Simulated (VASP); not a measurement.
Input of a VASP 6.6.1 run:

File POSCAR:

```
Cs
1.0
   -3.1074680189      3.1074680189      3.1074680189
    3.1074680189     -3.1074680189      3.1074680189
    3.1074680189      3.1074680189     -3.1074680189
Cs
1
Direct
    0.0000000000      0.0000000000      0.0000000000
```

Contents of INCAR.step1:

```
PREC = Accurate
ENCUT = 440
ISMEAR = -1
SIGMA = 0.03
LREAL = F
LASPH = T
NELM = 120
NBANDS = 10
GGA = PE
ALGO = Normal
EDIFF = 1E-5
LWAVE = T
LCHARG = F
GGA_COMPAT = F
```

INCAR.step2

```
PREC = Accurate
ENCUT = 440
EDIFF = 1E-8
ISMEAR = -1
SIGMA = 0.03
LREAL = F
LASPH = T
NELM = 120
ALGO = Normal
ISIF = 2
LWAVE = F
LCHARG = F
METAGGA = R2SCAN
LMIXTAU = T
LEFG = T
NBANDS = 10
ISTART = 1
GGA_COMPAT = F
```

The input KPOINTS:

```
regular mesh
0
Gamma
  9 9 9
```

Potentials or basis: VASP PAW PBE potentials, release 64 (Cs_sv).

Launch:

```console
$ cat potpaw_PBE.64/Cs_sv/POTCAR > POTCAR
$ cp INCAR.step1 INCAR
$ mpirun -np 1 vasp_std > vasp.out
$ cp INCAR.step2 INCAR
$ mpirun -np 1 vasp_std > vasp.out
```

What does it give for the band gap on the k mesh?

Zero (an odd number of electrons rules out a gap without spin polarisation).

What does it give for the pressure?

0.0 GPa.

Caveat: the PAW data sets were made with another functional, which shifts forces and pressure a little; spin-orbit coupling is left out, which moves the levels of the heavy elements.

Run time: the VASP run behind this needed 3.4 min (wall time) on one MPI rank of Intel Xeon (Emerald Rapids). The host was shared, so the time is rough.
